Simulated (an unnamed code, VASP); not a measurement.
Te7Se in VASP and in the unnamed code

```xyz
8
Lattice="0.0000 5.0675 5.0675 5.0675 0.0000 5.0675 5.0675 5.0675 0.0000" Properties=species:S:1:pos:R:3 pbc="T T T"
Te    0.0000    2.5338    2.5338
Te    5.0675    2.5338    2.5338
Te    2.5338    0.0000    2.5338
Te    2.5338    5.0675    2.5338
Te    2.5338    2.5338    0.0000
Te    2.5338    2.5338    5.0675
Te    5.0675    5.0675    5.0675
Se    0.0000    0.0000    0.0000
```

Change from the starting cell: species swapped into the CePd7 type (Fm-3m, No. 225).

Alike in both runs: task relaxation of cell and atoms; functional PBE; k mesh 4 × 4 × 4; occupations gaussian, width 0.1 eV; no spin polarisation.

|  | VASP | unnamed code |
| --- | --- | --- |
| version | VASP 6.6.1 | unnamed code |
| potentials or method | VASP PAW PBE potentials, release 64 (Te, Se), cutoff 600 eV | scalar-relativistic, plane waves, PAW |
| valence electrons in the cell | 48 | 128 |

```csv
,VASP,unnamed code,unnamed code less VASP
"gap on the k mesh at the Fermi level, each at its own relaxed structure (eV)",none,none,-
relaxed volume (Å³/atom),27.24,27.32,+0.075
relaxed cell length with the largest relative difference (Å),6.755,6.761,+0.0062
```

A gap of «none» marks a metal or a gap that the smearing closes. VASP's potentials hold 48 valence electrons a cell and the unnamed code's 128, so a difference there can come from the potentials and not from the codes.

Spin-orbit coupling is off throughout. Noted on VASP's run: the volume moved by over 15 %.

Cost of the runs:

- unnamed code: 28 s of wall time on 1 thread of an Intel Xeon 6975P-C (Granite Rapids), started by `dft run input.yaml --threads 1 --pin off --max-ram 2048MiB --backend cpu --events-out ev --progress --plain --runs-dir out`.

Each time is that of a single run on a host shared with other jobs, which can slow it. The unnamed code's time covers its whole relaxation, of 5 steps. The unnamed code was a development build. These times show the scale of the cost.
